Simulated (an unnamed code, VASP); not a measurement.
## One calculation of GaP, two programs

```
Ga P
1.0
     0.00000    2.72541    2.72541
     2.72541    0.00000    2.72541
     2.72541    2.72541    0.00000
Ga P
1 1
Direct
  0.00000 0.00000 0.00000
  0.25000 0.25000 0.25000
```

Alike in both runs: task single point; functional r2SCANh; k mesh 6 × 6 × 6; no spin polarisation.

|  | VASP | unnamed code |
| --- | --- | --- |
| version | VASP 6.6.1 | unnamed code |
| potentials or method | VASP PAW PBE potentials, release 64 (Ga_d, P) | plane waves, PAW |
| plane-wave cutoff (eV) | 520 | 500 |
| occupations | gaussian, width 0.01 eV | fixed |
| valence electrons in the cell | 18 | 18 |

|  | VASP | unnamed code | unnamed code less VASP |
| --- | --- | --- | --- |
| gap on the k mesh at the Fermi level (eV) | 2.39 | 2.37 | -0.013 |
| pressure (GPa) | -0.4 | -0.3 | +0.11 |

VASP's potentials were made for PBE, not for r2SCANh. The unnamed code's warnings: stress exchange threshold loose, stress scf threshold loose.

Run times:

- unnamed code: 55 s of wall time on 2 threads of an Arm Neoverse V2, started by `dft run input.yaml --threads 2 --pin off --max-ram 4608MiB --backend cpu --events-out ev --progress --plain --runs-dir out`.

Each run was timed once on a shared host, so it is rough. A time includes anything else that the run computed. The unnamed code was a development build. These times show the scale of the cost.
